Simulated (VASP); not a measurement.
# Ag2PdF2 (Immm) in VASP: single point with PBE

Aim: the single point of Ag2PdF2 with PBE.

Everything below comes from runs of VASP 6.6.1. Logs are shortened: lines on timing, memory, paths and dates and some standing lists are left out, and cuts for length are marked.

**1. The cell of the first run**

Symmetry: Immm, No. 71, orthorhombic system. The conventional cell has a = 3.120 Å, b = 4.725 Å, c = 10.267 Å, α = 90.00°, β = 90.00°, γ = 90.00°. Within 2.8 Å of Pd (site symmetry mmm) lie 4 F at 2.10 Å. F (site symmetry mm2) has 2 Pd at 2.10 Å and 4 Ag at 2.36 to 2.75 Å and 1 F at 2.82 Å within 2.9 Å. Ag (site symmetry mm2) has 4 F at 2.36 to 2.75 Å and 3 Ag at 2.92 to 3.12 Å and 4 Pd at 3.19 Å within 3.2 Å.

**2. Single point, PBE**

Contents of POSCAR:

```
Ag2PdF2
1.0
    0.0000000000      3.1201590000      0.0000000000
    4.7250270000      0.0000000000      0.0000000000
    2.3625140000      1.5600790000     -5.1333080000
Pd F Ag
1 2 2
Direct
    0.0000000000      0.0000000000      0.0000000000
    0.3627000000      0.8627000000      0.2746000000
    0.6373000000      0.1373000000      0.7254000000
    0.3575800000      0.3575800000      0.2848400000
    0.6424200000      0.6424200000      0.7151600000
```

Contents of INCAR.step1:

```
PREC = Accurate
ENCUT = 520
EDIFF = 1E-7
ISMEAR = 1
SIGMA = 0.0288
LREAL = F
LASPH = T
NELM = 80
ALGO = Normal
ISIF = 2
LWAVE = F
LCHARG = T
LMAXMIX = 4
GGA = PE
NBANDS = 31
```

Contents of KPOINTS.step1:

```
regular mesh
0
Gamma
  8 8 8
```

Contents of INCAR.step2:

```
PREC = Accurate
ENCUT = 520
EDIFF = 1E-7
ISMEAR = -5
SIGMA = 0.0288
LREAL = F
LASPH = T
NELM = 80
ALGO = Normal
ISIF = 2
LWAVE = F
LCHARG = F
LMAXMIX = 4
GGA = PE
LORBIT = 10
NBANDS = 31
NEDOS = 2001
ICHARG = 11
```

Contents of KPOINTS.step2:

```
regular mesh
0
Gamma
  12 12 12
```

Potentials or basis: VASP PAW PBE potentials, release 64 (Pd, F, Ag).

Started as:

```
$ cat potpaw_PBE.64/Pd/POTCAR potpaw_PBE.64/F/POTCAR potpaw_PBE.64/Ag/POTCAR > POTCAR
$ cp INCAR.step1 INCAR
$ cp KPOINTS.step1 KPOINTS
$ mpirun -np 1 vasp_std > vasp.out
$ cp INCAR.step2 INCAR
$ cp KPOINTS.step2 KPOINTS
$ mpirun -np 1 vasp_std > vasp.out
```

OUTCAR:

```text
PREC = Accurate
   ENCUT = 520
   EDIFF = 1E-7
   ISMEAR = -5
   LREAL = F
   LASPH = T
   NELM = 80
   ISIF = 2
   GGA = PE
   LORBIT = 10
   ICHARG = 11

 ion  position               nearest neighbor table
   1  0.000  0.000  0.000-   2 2.10   3 2.10   3 2.10   2 2.10   4 3.19   5 3.19   5 3.19   4 3.19
                             5 3.19   4 3.19   4 3.19   5 3.19
   2  0.363  0.863  0.275-   1 2.10   1 2.10   4 2.36   4 2.36   5 2.75   5 2.75
   3  0.637  0.137  0.725-   1 2.10   1 2.10   5 2.36   5 2.36   4 2.75   4 2.75
   4  0.358  0.358  0.285-   2 2.36   2 2.36   3 2.75   3 2.75   5 2.92   1 3.19   1 3.19   1 3.19
                             1 3.19   5 3.59   5 3.59   5 3.59   5 3.59
   5  0.642  0.642  0.715-   3 2.36   3 2.36   2 2.75   2 2.75   4 2.92   1 3.19   1 3.19   1 3.19
                             1 3.19   4 3.59   4 3.59   4 3.59   4 3.59

  LATTYP: Found a body centered orthorhombic cell.
 ALAT       =     3.1201590000
 B/A-ratio  =     1.5143545569
 C/A-ratio  =     3.2904143667

  Lattice vectors:

 A1 = (   2.3625130000,   1.5600800000,   5.1333080000)
 A2 = (  -2.3625140000,  -1.5600790000,   5.1333080000)
 A3 = (   2.3625140000,  -1.5600800000,  -5.1333080000)

Analysis of symmetry for initial positions (statically):
=====================================================================
 Subroutine PRICEL returns:
 Original cell was already a primitive cell.

 Routine SETGRP: Setting up the symmetry group for a
 body centered orthorhombic supercell.

 Subroutine GETGRP returns: Found  8 space group operations
 (whereof  8 operations were pure point group operations)
 out of a pool of  8 trial point group operations.

The static configuration has the point symmetry D_2h.

Analysis of symmetry for dynamics (positions and initial velocities):
=====================================================================
 Subroutine PRICEL returns:
 Original cell was already a primitive cell.

 Routine SETGRP: Setting up the symmetry group for a
 body centered orthorhombic supercell.

 Subroutine GETGRP returns: Found  8 space group operations
 (whereof  8 operations were pure point group operations)
 out of a pool of  8 trial point group operations.

The dynamic configuration has the point symmetry D_2h.

 Subroutine INISYM returns: Found  8 space group operations
 (whereof  8 operations are pure point group operations),
 and found     1 'primitive' translations

----------------------------------------------------------------------------------------

                                     Primitive cell

[... 112 lines left out ...]
   EFERMI =   0.00;   METHOD = LEGACY
   ISMEAR =    -5;   SIGMA  =   0.03  broadening in eV -4-tet -1-fermi 0-gaus
   EFERMI_NEDOS =   21; number of points for ismear=-14 and -15
   IALGO  =     38    algorithm
   IMIX   =      4    mixing-type and parameters
     AMIX     =   0.40;   BMIX     =  1.00
     AMIX_MAG =   1.60;   BMIX_MAG =  1.00
  volume/ion in A,a.u.               =      15.14       102.14
  Fermi-wavevector in a.u.,A,eV,Ry     =   1.386760  2.620597 26.165411  1.923103
  Thomas-Fermi vector in A             =   2.511045
   LORBIT       =     10    0 simple, 1 ext, 2 COOP (PROOUT), +10 PAW based schemes
   GGA     = PE    functional components
   LHFCALC =     F    Hartree Fock is set to
   AEXX    =    0.0000 exact exchange contribution
   IVDW    =     0    specifies the selected vdW correction
   LEPSILON=     F    determine dielectric tensor
   LRPA    =     F    only Hartree local field effects (RPA)
 non-spin polarized calculation
 Fermi weights with tetrahedron method with Bloechl corrections
  energy-cutoff  :      520.00
  volume of cell :       75.68
 maximum number of plane-waves:      2058

 number of electron      46.0000007 magnetization

 Free energy of the ion-electron system (eV)
  ---------------------------------------------------
  ext. energy  EPLUGINS =         0.00000000
  ---------------------------------------------------
  free energy    TOTEN  =       -15.99085731 eV

  energy without entropy =      -15.99085731  energy(sigma->0) =      -15.99085731

 E-fermi :   5.8787     XC(G=0): -11.1422

 val. band max:        5.9291874278   @ k =   0.0000  -0.3333   0.3333
 cond. band min:       5.8588318650   @ k =  -0.2500   0.3333   0.0000
 fundamental gap:     -0.0703555628
 Fermi energy:         5.8787122211

 k-point     1 :       0.0000    0.0000    0.0000
  band No.  band energies     occupation
      1     -18.9214      2.00000
      2     -18.6346      2.00000
      3      -1.9550      2.00000
      4      -1.2954      2.00000
      5      -0.8400      2.00000
      6      -0.5476      2.00000
[... 805 lines left out ...]
     30      15.1909      0.00000
     31      16.5196      0.00000

 [... further k-points ...]

------------------------ aborting loop because EDIFF is reached ----------------------------------------

  FORCE on cell =-STRESS in cart. coord.  units (eV):
  Direction    XX          YY          ZZ          XY          YZ          ZX
  --------------------------------------------------------------------------------------
  -------------------------------------------------------------------------------------
  Total        4.8746693      6.2602603      3.7041314     -0.0000000      0.0000004     -0.0000004
  in kB      103.1994529    132.5331839     78.4185176     -0.0000000      0.0000076     -0.0000076
  external PRESSURE =     104.7170515 kB  Pullay stress =       0.0000000 kB

 VOLUME and BASIS-vectors are now :
 -----------------------------------------------------------------------------
  energy-cutoff  :      520.00
  volume of cell :       75.68
      direct lattice vectors                 reciprocal lattice vectors
     0.000000000  3.120159000  0.000000000     0.000000000  0.320496488  0.097403047
     4.725027000  0.000000000  0.000000000     0.211639002  0.000000000  0.097403099
     2.362514000  1.560079000 -5.133308000     0.000000000  0.000000000 -0.194806156

 POSITION                                       TOTAL-FORCE (eV/Angst)
 -----------------------------------------------------------------------------------
      0.00000      0.00000      0.00000         0.000000      0.000000     -0.000000
      4.72503      1.56008     -1.40961         0.000000     -0.000000     -1.423424
      2.36251      3.12016     -3.72370        -0.000000      0.000000      1.423424
      2.36251      1.56008     -1.46217        -0.000000      0.000000      0.260710
      4.72503      3.12016     -3.67114         0.000000     -0.000000     -0.260710
 -----------------------------------------------------------------------------------
    total drift:                                0.000000      0.000000     -0.000000

  FREE ENERGIE OF THE ION-ELECTRON SYSTEM (eV)
  ---------------------------------------------------
  free  energy   TOTEN  =       -15.9908573092 eV

  energy  without entropy=      -15.9908573092  energy(sigma->0) =      -15.99085731

 total charge

# of ion       s       p       d       tot
------------------------------------------
    1        0.339   0.346   8.569   9.254
    2        1.762   4.285   0.000   6.047
    3        1.762   4.285   0.000   6.047
    4        0.281   0.134   9.297   9.712
    5        0.281   0.134   9.297   9.712
--------------------------------------------------
tot          4.425   9.183  27.163  40.772
```

OUTCAR.step1:

```text
PREC = Accurate
   ENCUT = 520
   EDIFF = 1E-7
   ISMEAR = 1
   LREAL = F
[... 1053 lines left out ...]
      4.72503      1.56008     -1.40961         0.000000     -0.000000     -1.409788
      2.36251      3.12016     -3.72370        -0.000000      0.000000      1.409788
      2.36251      1.56008     -1.46217        -0.000000      0.000000      0.267441
      4.72503      3.12016     -3.67114         0.000000     -0.000000     -0.267441
 -----------------------------------------------------------------------------------
    total drift:                               -0.000000      0.000000      0.000000

  FREE ENERGIE OF THE ION-ELECTRON SYSTEM (eV)
  ---------------------------------------------------
  free  energy   TOTEN  =       -15.9899864354 eV

  energy  without entropy=      -15.9901252986  energy(sigma->0) =      -15.99003272
```

Wall time 11 min (1 thread of Intel Xeon (Emerald Rapids), shared host); peak memory 0.66 GiB.

What came out:

* Valence electrons inside the program's atomic spheres: Pd 9.25; F 6.05; Ag 9.71
